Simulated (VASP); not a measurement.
Input of a VASP 6.6.1 run:

The input INCAR:

```
PREC     = Accurate       # precision mode
ENCUT    = 600            # plane-wave cutoff, eV
EDIFF    = 1E-6           # SCF threshold, eV
ISMEAR   = 0              # smearing method
SIGMA    = 0.1            # smearing width, eV
LREAL    = F              # projectors in reciprocal space
LASPH    = T              # aspherical terms in the spheres
NELM     = 200            # most SCF steps
ALGO     = Normal         # electronic algorithm
ISIF     = 2              # what is computed and relaxed
LWAVE    = F              # write WAVECAR
LCHARG   = F              # write CHGCAR
ISPIN    = 2              # spin polarisation
MAGMOM   = 1 1            # initial moments
LORBIT   = 11             # projections on sites
GGA      = PE             # functional
NBANDS   = 16             # bands
GGA_COMPAT= F
```

The input KPOINTS:

```
Automatic mesh
0
Gamma
  6 6 6
```

Contents of POSCAR:

```
CO
1.0
    0.0000000000      2.3004564749      2.3004564749
    2.3004564749      0.0000000000      2.3004564749
    2.3004564749      2.3004564749      0.0000000000
C O
1 1
Direct
    0.0000000000      0.0000000000      0.0000000000
    0.5000000000      0.5000000000      0.5000000000
```

Potentials or basis: VASP PAW PBE potentials, release 64 (C, O).

The run is started by

```sh
$ cat potpaw_PBE.64/C/POTCAR potpaw_PBE.64/O/POTCAR > POTCAR
$ mpirun -np 1 vasp_std > vasp.out
```

Question: What does it give for the band gap on the k mesh?

Answer: 0.04 eV.

Question: Estimate the pressure.

Answer: -31.1 GPa.

Question: Predict the net moment.

Answer: 0.00 μB per cell.

Caveat: the cell stands under tension. A k mesh can miss the band edges.

Time and hardware: the PBE single point behind this (2 atoms in its input) needed 20 s on one MPI rank of Intel Xeon 8481C. The host was shared with other jobs, which can slow a run.
